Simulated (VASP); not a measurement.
A run of VASP 6.6.1 is set up as follows.

Contents of INCAR:

```
SYSTEM = KBr
PREC     = Accurate       ! precision mode
ENCUT    = 520            ! plane-wave cutoff, eV
EDIFF    = 1E-6           ! SCF threshold, eV
ISMEAR   = 0              ! smearing method
SIGMA    = 0.05           ! smearing width, eV
LREAL    = .FALSE.        ! projectors in reciprocal space
LASPH    = .TRUE.         ! aspherical terms in the spheres
NELM     = 100            ! most SCF steps
ALGO     = Normal         ! electronic algorithm
ISIF     = 2              ! what is computed and relaxed
LWAVE    = .FALSE.        ! write WAVECAR
LCHARG   = .TRUE.         ! write CHGCAR
GGA      = PE             ! functional
LELF     = .TRUE.         ! ELF
LVHAR    = .TRUE.       
NBANDS   = 15             ! bands
```

File KPOINTS:

```
Automatic mesh
0
G
  6 6 6
  0 0 0
```

File POSCAR:

```
KBr
1.0
    0.0000000000      3.0455625000      3.2925000000
    3.0455625000      0.0000000000      3.2925000000
    3.0455625000      3.0455625000      0.0000000000
K Br
1 1
Direct
    0.0000000000      0.0000000000      0.0000000000
    0.5000000000      0.5000000000      0.5000000000
```

Potentials or basis: VASP PAW PBE potentials, release 64 (K_sv, Br).

Command:

```sh
$ cat potpaw_PBE.64/K_sv/POTCAR potpaw_PBE.64/Br/POTCAR > POTCAR
$ mpirun -np 1 vasp_std > vasp.out
```

(1) Predict the pressure.

(2) Estimate the band gap on the k mesh.

## Answers

(1) 5.3 GPa.

(2) 4.84 eV.

Caveat: the cell differs from its parent crystal (strain -0.0750 x Voigt [1, 1, 0, 0, 0, 0]); the stress differs along the axes, from 2 to 7 GPa.

The PBE single point behind this (2 atoms in its input) took 12 s of wall time on one MPI rank of Intel Xeon 6975P-C (Granite Rapids). The host was shared, so the time is rough.
